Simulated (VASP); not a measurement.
# BN (R3m) in VASP: a series of runs

Runs on BN. Level: LDA. Tasks: single point.

All numbers are computed with VASP 6.6.1; they aren't measurements. Logs are shortened: lines on timing, memory, paths and dates and some standing lists are left out, and cuts for length are marked.

## Step 1: The cell of the first run

It takes space group R3m (No. 160, trigonal). Conventional cell: a = 2.632 Å, b = 2.632 Å, c = 6.194 Å, α = 90.00°, β = 90.00°, γ = 120.00°. B (site symmetry 3m) has 4 N at 1.55 to 1.60 Å within 2.1 Å. Within 2.1 Å of N (site symmetry 3m) lie 4 B at 1.55 to 1.60 Å.

## Step 2: Single point, LDA (6.19 Å³/atom)

INCAR

```
SYSTEM = BN
PREC     = Accurate       ! precision mode
ENCUT    = 600            ! plane-wave cutoff, eV
EDIFF    = 1E-6           ! SCF threshold, eV
ISMEAR   = 0              ! smearing method
SIGMA    = 0.05           ! smearing width, eV
LREAL    = .FALSE.        ! projectors in reciprocal space
LASPH    = .TRUE.         ! aspherical terms in the spheres
NELM     = 120            ! most SCF steps
ALGO     = Normal         ! electronic algorithm
ISIF     = 2              ! what is computed and relaxed
LWAVE    = .FALSE.        ! write WAVECAR
LCHARG   = .TRUE.         ! write CHGCAR
GGA      = CA             ! functional
LELF     = .TRUE.         ! ELF
LVHAR    = .TRUE.       
NBANDS   = 11             ! bands
GGA_COMPAT= .FALSE.
```

KPOINTS

```
regular mesh
0
G
  12 12 12
  0 0 0
```

POSCAR

```
BN
1.0
    0.0000000000      1.8612706949      1.8612706949
    1.8612706949      0.0000000000      1.8612706949
    1.8123813180      1.8123813180      0.0488893769
B N
1 1
Direct
    0.0000000000      0.0000000000      0.0000000000
    0.7500000000      0.7500000000      0.7500000000
```

Potentials or basis: VASP PAW LDA potentials, release 64 (B, N).

Launch:

```sh
> cat potpaw_LDA.64/B/POTCAR potpaw_LDA.64/N/POTCAR > POTCAR
> mpirun -np 1 vasp_std > vasp.out
```

OUTCAR:

```text
SYSTEM = BN
   PREC = Accurate
   ENCUT = 600
   EDIFF = 1E-6
   ISMEAR = 0
   LREAL = .FALSE.
   LASPH = .TRUE.
   NELM = 120
   ISIF = 2
   GGA = CA

 ion  position               nearest neighbor table
   1  0.000  0.000  0.000-   2 1.55   2 1.60   2 1.60   2 1.60
   2  0.750  0.750  0.750-   1 1.55   1 1.60   1 1.60   1 1.60

  LATTYP: Found a trigonal (rhomboedric) cell.
 ALAT       =     2.5635604644
 COS(alpha) =     0.4728527458

  Lattice vectors:

 A1 = (   1.8123813180,  -0.0488893769,  -1.8123813180)
 A2 = (  -0.0488893769,   1.8123813180,  -1.8123813180)
 A3 = (   1.8123813180,   1.8123813180,   0.0488893769)

Analysis of symmetry for initial positions (statically):
=====================================================================
 Subroutine PRICEL returns:
 Original cell was already a primitive cell.

 Routine SETGRP: Setting up the symmetry group for a
 trigonal (rhombohedral) supercell.

 Subroutine GETGRP returns: Found  6 space group operations
 (whereof  6 operations were pure point group operations)
 out of a pool of 12 trial point group operations.

The static configuration has the point symmetry C_3v.

Analysis of symmetry for dynamics (positions and initial velocities):
=====================================================================
 Subroutine PRICEL returns:
 Original cell was already a primitive cell.

 Routine SETGRP: Setting up the symmetry group for a
 trigonal (rhombohedral) supercell.

 Subroutine GETGRP returns: Found  6 space group operations
 (whereof  6 operations were pure point group operations)
 out of a pool of 12 trial point group operations.

The dynamic configuration has the point symmetry C_3v.

 Subroutine INISYM returns: Found  6 space group operations
 (whereof  6 operations are pure point group operations),
 and found     1 'primitive' translations

----------------------------------------------------------------------------------------

                                     Primitive cell

  volume of cell :      12.3880

  direct lattice vectors                    reciprocal lattice vectors
     0.000000000  1.861270695  1.861270695    -0.272306445  0.264960919  0.272306445
     1.861270695  0.000000000  1.861270695     0.264960919 -0.272306445  0.272306445
     1.812381318  1.812381318  0.048889377     0.279651970  0.279651970 -0.279651970

  length of vectors
     2.632234260  2.632234260  2.563560464     0.467446134  0.467446134  0.484371420

  position of ions in fractional coordinates (direct lattice)
     0.000000000  0.000000000  0.000000000
     0.750000000  0.750000000  0.750000000

  ion indices of the primitive-cell ions
   primitive index   ion index
                 1           1
                 2           2

----------------------------------------------------------------------------------------

 KPOINTS: regular mesh

Automatic generation of k-mesh.
 Grid dimensions read from file:
 generate k-points for:   12   12   12

 Generating k-lattice:

  Cartesian coordinates                     Fractional coordinates (reciprocal lattice)
    -0.022692204  0.022080077  0.022692204     0.083333333  0.000000000  0.000000000
     0.022080077 -0.022692204  0.022692204     0.000000000  0.083333333  0.000000000
     0.023304331  0.023304331 -0.023304331     0.000000000  0.000000000  0.083333333

  Length of vectors
     0.038953845  0.038953845  0.040364285

  Shift w.r.t. Gamma in fractional coordinates (k-lattice)
     0.000000000  0.000000000  0.000000000

 Subroutine IBZKPT returns following result:
 ===========================================

 Found    189 irreducible k-points:

 Following reciprocal coordinates:
            Coordinates               Weight
  0.000000  0.000000  0.000000      1.000000
  0.083333  0.000000 -0.000000      6.000000
  0.166667  0.000000  0.000000      6.000000
  0.250000  0.000000 -0.000000      6.000000
  0.333333  0.000000 -0.000000      6.000000
  0.416667  0.000000 -0.000000      6.000000
[... 16 lines left out ...]
  0.500000  0.166667 -0.000000     12.000000
 -0.416667  0.166667 -0.000000     12.000000
 [... further k-points ...]
   k-points           NKPTS =    189   k-points in BZ     NKDIM =    189   number of bands    NBANDS=     11
   number of dos      NEDOS =    301   number of ions     NIONS =      2
   total plane-waves  NPLWV =  11520
   dimension x,y,z NGX =    24 NGY =   24 NGZ =   20
   dimension x,y,z NGXF=    48 NGYF=   48 NGZF=   40
   ions per type =               1   1
   NGX,Y,Z   is equivalent  to a cutoff of  15.16, 15.16, 12.97 a.u.
   NGXF,Y,Z  is equivalent  to a cutoff of  30.32, 30.32, 25.94 a.u.
 SYSTEM =  BN
   PREC   = accura    normal or accurate (medium, high low for compatibility)
   ISTART =      0    job   : 0-new  1-cont  2-samecut
   ICHARG =      2    charge: 1-file 2-atom 10-const
   ISPIN  =      1    spin polarized calculation?
   LNONCOLLINEAR =      F non collinear calculations
   LSORBIT =      F    spin-orbit coupling
   LASPH  =      T    aspherical Exc in radial PAW
   ENCUT  =  600.0 eV  44.10 Ry    6.64 a.u.   5.26  5.26  5.12*2*pi/ulx,y,z
   NELM   =    120;   NELMIN=  2; NELMDL= -5     # of ELM steps
   EDIFF  = 0.1E-05   stopping-criterion for ELM
   LREAL  =      F    real-space projection
   EDIFFG = 0.1E-04   stopping-criterion for IOM
   NSW    =      0    number of steps for IOM
   IBRION =     -1    ionic relax: 0-MD 1-quasi-New 2-CG
   NFREE  =      0    steps in history (QN), initial steepest desc. (CG)
   ISIF   =      2    stress and relaxation
   ISYM   =      2    0-nonsym 1-usesym 2-fastsym
   POTIM  = 0.5000    time-step for ionic-motion
   TEBEG  =    0.0;   TEEND  =   0.0 temperature during run
   PSTRESS=    0.0 pullay stress
   NELECT =       8.0000    total number of electrons
   NUPDOWN=      -1.0000    fix difference up-down
   EMIN   =  10.00;   EMAX   =-10.00  energy-range for DOS
   EFERMI =   0.00;   METHOD = LEGACY
   ISMEAR =     0;   SIGMA  =   0.05  broadening in eV -4-tet -1-fermi 0-gaus
   EFERMI_NEDOS =   21; number of points for ismear=-14 and -15
   IALGO  =     38    algorithm
   IMIX   =      4    mixing-type and parameters
     AMIX     =   0.40;   BMIX     =  1.00
     AMIX_MAG =   1.60;   BMIX_MAG =  1.00
  volume/ion in A,a.u.               =       6.19        41.80
  Fermi-wavevector in a.u.,A,eV,Ry     =   1.415048  2.674053 27.243763  2.002360
  Thomas-Fermi vector in A             =   2.536527
   LORBIT       =      0    0 simple, 1 ext, 2 COOP (PROOUT), +10 PAW based schemes
   GGA     = CA    functional components
   LHFCALC =     F    Hartree Fock is set to
   AEXX    =    0.0000 exact exchange contribution
   IVDW    =     0    specifies the selected vdW correction
   LEPSILON=     F    determine dielectric tensor
   LRPA    =     F    only Hartree local field effects (RPA)
 non-spin polarized calculation
 Gauss-broadening in eV      SIGMA  =   0.05
  energy-cutoff  :      600.00
  volume of cell :       12.39
 maximum number of plane-waves:       426
 NGX is ok and might be reduce to    24

 number of electron       8.0000000 magnetization

 Free energy of the ion-electron system (eV)
  ---------------------------------------------------
  ext. energy  EPLUGINS =         0.00000000
  ---------------------------------------------------
  free energy    TOTEN  =       -19.30800434 eV

  energy without entropy =      -19.30800434  energy(sigma->0) =      -19.30800434

 E-fermi :   7.0544     XC(G=0): -12.8760

 val. band max:        6.8592889546   @ k =   0.0000   0.0000   0.0000
 cond. band min:      11.0473936925   @ k =   0.5000   0.5000  -0.0000
 fundamental gap:      4.1881047379
 Fermi energy:         7.0544344904

 k-point     1 :       0.0000    0.0000    0.0000
  band No.  band energies     occupation
      1     -12.7416      2.00000
      2       6.7664      2.00000
      3       6.7664      2.00000
      4       6.8593      2.00000
      5      14.9215      0.00000
      6      14.9215      0.00000
      7      15.2934      0.00000
      8      17.1833      0.00000
      9      30.4070      0.00000
     10      34.0056      0.00000
     11      34.0058      0.00000

 k-point     2 :       0.0833    0.0000   -0.0000
  band No.  band energies     occupation
      1     -12.5817      2.00000
      2       5.8594      2.00000
      3       6.6102      2.00000
      4       6.6863      2.00000
      5      15.1443      0.00000
      6      15.1723      0.00000
      7      15.7952      0.00000
      8      17.4922      0.00000
      9      30.2404      0.00000
     10      31.6102      0.00000
     11      32.1917      0.00000

 k-point     3 :       0.1667    0.0000    0.0000
  band No.  band energies     occupation
      1     -12.1082      2.00000
      2       3.8029      2.00000
      3       6.2297      2.00000
      4       6.2737      2.00000
      5      15.5367      0.00000
      6      15.7657      0.00000
      7      16.6741      0.00000
      8      18.4444      0.00000
      9      29.7542      0.00000
     10      30.0187      0.00000
     11      30.9092      0.00000

 k-point     4 :       0.2500    0.0000   -0.0000
  band No.  band energies     occupation
      1     -11.3446      2.00000
      2       1.4243      2.00000
      3       5.7900      2.00000
      4       5.7906      2.00000
      5      15.9185      0.00000
      6      16.3606      0.00000
      7      17.3036      0.00000
      8      19.6288      0.00000
      9      29.2841      0.00000
     10      29.4772      0.00000
     11      30.6011      0.00000

 k-point     5 :       0.3333    0.0000   -0.0000
  band No.  band energies     occupation
      1     -10.3534      2.00000
      2      -0.8580      2.00000
      3       5.3728      2.00000
      4       5.4154      2.00000
      5      16.2066      0.00000
      6      16.7044      0.00000
      7      17.6420      0.00000
      8      20.5593      0.00000
      9      29.0819      0.00000
     10      30.0300      0.00000
     11      31.2931      0.00000
[... 211 lines left out ...]
 k-point    21 :       0.3333    0.1667   -0.0000
  band No.  band energies     occupation
      1     -10.4764      2.00000
      2       0.7989      2.00000
      3       4.3031      2.00000
      4       4.4700      2.00000
      5      14.6105      0.00000
      6      18.1853      0.00000
      7      18.8245      0.00000
      8      19.5214      0.00000
      9      25.4633      0.00000
     10      32.0491      0.00000
     11      34.3353      0.00000

 k-point    22 :       0.4167    0.1667   -0.0000
  band No.  band energies     occupation
      1      -9.4741      2.00000
      2      -1.1941      2.00000
      3       3.8499      2.00000
      4       4.1490      2.00000
      5      15.1208      0.00000
      6      18.4583      0.00000
      7      19.2515      0.00000
      8      19.8547      0.00000
      9      26.2581      0.00000
     10      31.8361      0.00000
     11      34.2343      0.00000

 k-point    23 :       0.5000    0.1667   -0.0000
  band No.  band energies     occupation
      1      -8.5869      2.00000
      2      -2.6357      2.00000
      3       3.2948      2.00000
      4       4.1961      2.00000
      5      15.5276      0.00000
      6      18.4003      0.00000
      7      19.2784      0.00000
      8      20.8488      0.00000
      9      26.5846      0.00000
     10      31.8887      0.00000
     11      33.6161      0.00000

 k-point    24 :      -0.4167    0.1667   -0.0000
  band No.  band energies     occupation
      1      -8.4475      2.00000
      2      -2.8371      2.00000
      3       2.8923      2.00000
      4       4.4716      2.00000
      5      15.9644      0.00000
      6      18.1936      0.00000
      7      19.0465      0.00000
      8      21.5312      0.00000
      9      26.7873      0.00000
     10      31.5657      0.00000
     11      32.2637      0.00000

 [... further k-points ...]

------------------------ aborting loop because EDIFF is reached ----------------------------------------

  FORCE on cell =-STRESS in cart. coord.  units (eV):
  Direction    XX          YY          ZZ          XY          YZ          ZX
  --------------------------------------------------------------------------------------
  -------------------------------------------------------------------------------------
  Total       -1.9707144     -1.9707144     -1.9707144      0.8325711     -0.8325711     -0.8325711
  in kB     -254.8784307   -254.8784307   -254.8784307    107.6789224   -107.6789224   -107.6789224
  external PRESSURE =    -254.8784307 kB  Pullay stress =       0.0000000 kB

 VOLUME and BASIS-vectors are now :
 -----------------------------------------------------------------------------
  energy-cutoff  :      600.00
  volume of cell :       12.39
      direct lattice vectors                 reciprocal lattice vectors
     0.000000000  1.861270695  1.861270695    -0.272306445  0.264960919  0.272306445
     1.861270695  0.000000000  1.861270695     0.264960919 -0.272306445  0.272306445
     1.812381318  1.812381318  0.048889377     0.279651970  0.279651970 -0.279651970

 POSITION                                       TOTAL-FORCE (eV/Angst)
 -----------------------------------------------------------------------------------
      0.00000      0.00000      0.00000        -0.026093     -0.026093      0.026093
      2.75524      2.75524      2.82857         0.026093      0.026093     -0.026093
 -----------------------------------------------------------------------------------
    total drift:                                0.000077      0.000077     -0.000076

  FREE ENERGIE OF THE ION-ELECTRON SYSTEM (eV)
  ---------------------------------------------------
  free  energy   TOTEN  =       -19.3080043397 eV

  energy  without entropy=      -19.3080043397  energy(sigma->0) =      -19.30800434
```

Wall time 12 s (1 thread of Intel Xeon Platinum 8375C at 2.90GHz (Ice Lake), shared host); peak memory 0.14 GiB.

What came out:

* Free energy: -19.3080 eV
* Pressure: -25.5 GPa
* Largest force: 0.045 eV/Å
* Band gap on the k mesh: 4.19 eV (least direct gap 8.06 eV)

Forces on the atoms (eV/Å):
```
B   -0.026 -0.026  0.026
N    0.026  0.026 -0.026
```

Caveat: the cell stands under tension. A k mesh can miss the band edges.

## Step 3: Single point, LDA (6.19 Å³/atom)

INCAR

```
SYSTEM = BN
ALGO     = Normal         ! electronic algorithm
EDIFF    = 1E-6           ! SCF threshold, eV
ENCUT    = 600            ! plane-wave cutoff, eV
GGA      = CA             ! functional
GGA_COMPAT= .FALSE.      
ISIF     = 2              ! what is computed and relaxed
ISMEAR   = 0              ! smearing method
LASPH    = .TRUE.         ! aspherical terms in the spheres
LCHARG   = .TRUE.         ! write CHGCAR
LELF     = .TRUE.         ! ELF
LREAL    = .FALSE.        ! projectors in reciprocal space
LVHAR    = .TRUE.       
LWAVE    = .FALSE.        ! write WAVECAR
NBANDS   = 11             ! bands
NELM     = 120            ! most SCF steps
PREC     = Accurate       ! precision mode
SIGMA    = 0.05           ! smearing width, eV
```

KPOINTS

```
k-points
0
G
  12 12 12
  0 0 0
```

POSCAR

```
BN
1.0
    0.0000000000      1.7879445367      1.7879445367
    1.7879445367      0.0000000000      1.7879445367
    1.8877118419      1.8877118419     -0.0997673051
B N
1 1
Direct
    0.0000000000      0.0000000000      0.0000000000
    0.7500000000      0.7500000000      0.7500000000
```

Potentials or basis: VASP PAW LDA potentials, release 64 (B, N).

Launch:

```sh
> cat potpaw_LDA.64/B/POTCAR potpaw_LDA.64/N/POTCAR > POTCAR
> mpirun -np 1 vasp_std > vasp.out
```

OUTCAR:

```text
SYSTEM = BN
   EDIFF = 1E-6
   ENCUT = 600
   GGA = CA
   ISIF = 2
   ISMEAR = 0
   LASPH = .TRUE.
   LREAL = .FALSE.
   NELM = 120
   PREC = Accurate

 ion  position               nearest neighbor table
   1  0.000  0.000  0.000-   2 1.56   2 1.56   2 1.56   2 1.68
   2  0.750  0.750  0.750-   1 1.56   1 1.56   1 1.56   1 1.68

  LATTYP: Found a trigonal (rhomboedric) cell.
 ALAT       =     2.6714912523
 COS(alpha) =     0.5520798786

  Lattice vectors:

[... 524 lines left out ...]

  FORCE on cell =-STRESS in cart. coord.  units (eV):
  Direction    XX          YY          ZZ          XY          YZ          ZX
  --------------------------------------------------------------------------------------
  -------------------------------------------------------------------------------------
  Total       -1.8150043     -1.8150043     -1.8150043     -1.5702671      1.5702671      1.5702671
  in kB     -234.7399664   -234.7399664   -234.7399664   -203.0873771    203.0873771    203.0873771
  external PRESSURE =    -234.7399664 kB  Pullay stress =       0.0000000 kB

 VOLUME and BASIS-vectors are now :
 -----------------------------------------------------------------------------
  energy-cutoff  :      600.00
  volume of cell :       12.39
      direct lattice vectors                 reciprocal lattice vectors
     0.000000000  1.787944537  1.787944537    -0.272451088  0.286850378  0.272451088
     1.787944537  0.000000000  1.787944537     0.286850378 -0.272451088  0.272451088
     1.887711842  1.887711842 -0.099767305     0.258051797  0.258051797 -0.258051797

 POSITION                                       TOTAL-FORCE (eV/Angst)
 -----------------------------------------------------------------------------------
      0.00000      0.00000      0.00000        -0.196559     -0.196559      0.196559
      2.75674      2.75674      2.60709         0.196559      0.196559     -0.196559
 -----------------------------------------------------------------------------------
    total drift:                                0.000094      0.000094     -0.000096

  FREE ENERGIE OF THE ION-ELECTRON SYSTEM (eV)
  ---------------------------------------------------
  free  energy   TOTEN  =       -19.2133762449 eV

  energy  without entropy=      -19.2133762449  energy(sigma->0) =      -19.21337624
```

It took 14 s on 1 thread of Intel Xeon Platinum 8375C at 2.90GHz (Ice Lake), shared host; peak memory 0.14 GiB.

What came out:

- Free energy: -19.2134 eV
- Pressure: -23.5 GPa
- Largest force: 0.340 eV/Å
- Band gap on the k mesh: 4.00 eV (least direct gap 6.13 eV)

Forces on the atoms (eV/Å):
```
B   -0.197 -0.197  0.197
N    0.197  0.197 -0.197
```

Levels at points of the mesh, in eV from the valence-band top:
```
           k point  band 1  band 2  band 3  band 4  band 5  band 6  band 7  band 8  band 9
(0.00, 0.00, 0.00)  -19.70   -0.45    0.00    0.00    6.13    9.03    9.03   10.54   23.44
(0.50, 0.00, 0.00)  -15.41  -10.37   -2.20   -2.13    8.21   10.04   10.75   14.52   21.63
(0.50, 0.50, 0.00)  -14.33   -8.75   -5.20   -4.36    4.00    8.98   16.17   16.87   20.09
(0.00, 0.00, 0.50)  -16.30  -10.57   -1.41   -1.41   10.70   10.70   10.90   13.91   22.81
```

Caveat: the cell stands under tension. A k mesh can miss the band edges.

(Part 1 of 3 ends here.)
